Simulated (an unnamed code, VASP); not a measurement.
## Two plane-wave programs on H4NF

Contents of POSCAR:

```
H4NF
1.0
    4.4360000000      0.0000000000      0.0000000000
   -2.2180000000      3.8416886912      0.0000000000
    0.0000000000      0.0000000000      7.1580000000
H N F
8 2 2
Direct
    0.3333333333      0.6666666667      0.2273009923
    0.6666666667      0.3333333333      0.7273009923
    0.4623077734      0.5376922266      0.4230887851
    0.9246155468      0.4623077734      0.9230887851
    0.4623077734      0.9246155468      0.4230887851
    0.5376922266      0.4623077734      0.9230887851
    0.0753844532      0.5376922266      0.4230887851
    0.5376922266      0.0753844532      0.9230887851
    0.3333333333      0.6666666667      0.3743215702
    0.6666666667      0.3333333333      0.8743215702
    0.3333333333      0.6666666667     -0.0023889177
    0.6666666667      0.3333333333      0.4976110823
```

File INCAR.step1:

```
SYSTEM = H4NF
ALGO = Normal ; EDIFF = 1E-4
ENCUT = 520 ; GGA = PE
ISMEAR = -1 ; LASPH = .TRUE.
LCHARG = .FALSE. ; LREAL = .FALSE.
LWAVE = .TRUE. ; NBANDS = 28
NELM = 60 ; PREC = Accurate
SIGMA = 0.02
```

Contents of INCAR.step2:

```
SYSTEM = H4NF
ALGO = Normal ; EDIFF = 1E-8
ENCUT = 520 ; ISIF = 2
ISMEAR = -1 ; ISTART = 1
LASPH = .TRUE. ; LCHARG = .FALSE.
LEFG = .TRUE. ; LMIXTAU = .TRUE.
LREAL = .FALSE. ; LWAVE = .FALSE.
METAGGA = R2SCAN ; NBANDS = 28
NELM = 60 ; PREC = Accurate
SIGMA = 0.02
```

The input KPOINTS:

```
k-points
0
G
  5 5 3
  0 0 0
```

Input for the unnamed code:

```yaml
crystal:
  lattice:
    - [4.436, 0.0, 0.0]
    - [-2.218, 3.8416886912, 0.0]
    - [0.0, 0.0, 7.158]
  atoms:
    - { symbol: H, position: [0.3333333333, 0.6666666667, 0.2273009923] }
    - { symbol: H, position: [0.6666666667, 0.3333333333, 0.7273009923] }
    - { symbol: H, position: [0.4623077734, 0.5376922266, 0.4230887851] }
    - { symbol: H, position: [0.9246155468, 0.4623077734, 0.9230887851] }
    - { symbol: H, position: [0.4623077734, 0.9246155468, 0.4230887851] }
    - { symbol: H, position: [0.5376922266, 0.4623077734, 0.9230887851] }
    - { symbol: H, position: [0.0753844532, 0.5376922266, 0.4230887851] }
    - { symbol: H, position: [0.5376922266, 0.0753844532, 0.9230887851] }
    - { symbol: "N", position: [0.3333333333, 0.6666666667, 0.3743215702] }
    - { symbol: "N", position: [0.6666666667, 0.3333333333, 0.8743215702] }
    - { symbol: F, position: [0.3333333333, 0.6666666667, -0.0023889177] }
    - { symbol: F, position: [0.6666666667, 0.3333333333, 0.4976110823] }
kpoints:
  mp_grid: { grid: [5, 5, 3] }
scf:
  occupations: { method: fermi_dirac, width: 0.02 }
hamiltonian:
  xc: r2scan
  pseudopotentials: { kind: paw, frozen_core: stored }
output:
  forces: true
  stress: true
  populations: true
  efg: { quadrupole_moments_barn: { H: 0.00285783, "N": 0.02044 } }
```

Alike in both runs: task electric field gradients; functional r2SCAN; k mesh 5 × 5 × 3; occupations fermi-dirac, width 0.02 eV; no spin polarisation.

|  | VASP | unnamed code |
| --- | --- | --- |
| version | VASP 6.6.1 | unnamed code |
| potentials or method | VASP PAW PBE potentials, release 64 (H, N, F) | plane-wave PAW, scalar-relativistic |
| plane-wave cutoff (eV) | 520 | 500 |
| valence electrons in the cell | 32 | 32 |

|  | VASP | unnamed code | unnamed code less VASP |
| --- | --- | --- | --- |
| gap on the k mesh at the Fermi level (eV) | 6.58 | 6.58 | -0.002 |
| pressure (GPa) | -1.5 | -1.3 | +0.15 |
| rms of the force components (eV/Å) | 0.142 | 0.171 | +0.0293 |
| size of Vzz on the site where it differs most (V/Å²) | 22.6 | 22.2 | -0.37 |

VASP's potentials were made for PBE, not for r2SCAN. Atom by atom the forces differ by 0.029 eV/Å (rms over components). The functional is the same, so the differences come from potentials, cutoffs and numerics.

Run times:

- unnamed code: 4.8 s of wall time on 1 thread of an Intel Xeon 6975P-C (Granite Rapids), started by `dft run input.yaml --threads 1 --pin off --max-ram 3072MiB --backend cpu --events-out ev --progress --plain --runs-dir out`.

Each run was timed once on a host shared with other jobs, which can slow it. A time includes anything else that the run computed. The unnamed code was a development build.
